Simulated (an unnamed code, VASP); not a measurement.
## Two plane-wave programs on In3Sb

```
In Sb
1.0
    -2.47802    2.47628    4.58513
     2.47802   -2.47628    4.58513
     2.47802    2.47628   -4.58513
In Sb
3 1
Direct
  0.75002 0.25002 0.50000
  0.24998 0.74998 0.50000
  0.00000 0.00000 0.00000
  0.50000 0.50000 0.00000
```

Alike in both runs: functional PBE; k mesh 14 × 14 × 14; occupations gaussian, width 0.1 eV; no spin polarisation.

The unnamed code relaxed the structure, and its values are those at the end. VASP's run is a single point on that final structure, the one shown.

```csv
,VASP,unnamed code
version,VASP 6.6.1,unnamed code
potentials or method,"VASP PAW PBE potentials, release 64 (In_d, Sb), cutoff 520 eV","scalar-relativistic, plane waves, PAW"
valence electrons in the cell,44,54
```

|  | VASP | unnamed code | unnamed code less VASP |
| --- | --- | --- | --- |
| gap on the k mesh at the Fermi level (eV) | none | none | - |
| pressure (GPa) | 0.0 | 0.0 | +0.03 |

A gap of «none» marks a metal or a gap that the smearing closes. VASP's potentials hold 44 valence electrons a cell and the unnamed code's 54, so a difference there can come from the potentials and not from the codes.

Spin-orbit coupling is off throughout.

Cost of the runs:

|  | unnamed code | VASP |
| --- | --- | --- |
| wall time | 13 min | not given |
| run on | 1 thread | 1 core |
| processor | Arm Neoverse V1 | virtual AMD Turin |
| launch command | `dft run input.yaml --threads 1 --pin off --max-ram 2560MiB --backend cpu --events-out ev --progress --plain --runs-dir out` | `mpirun -np 1 vasp_std > vasp.out` |

Each time is that of a single run on a shared host, so it is rough. The unnamed code's time covers its whole relaxation, of 8 steps. The unnamed code was a development build. These times show the scale of the cost.
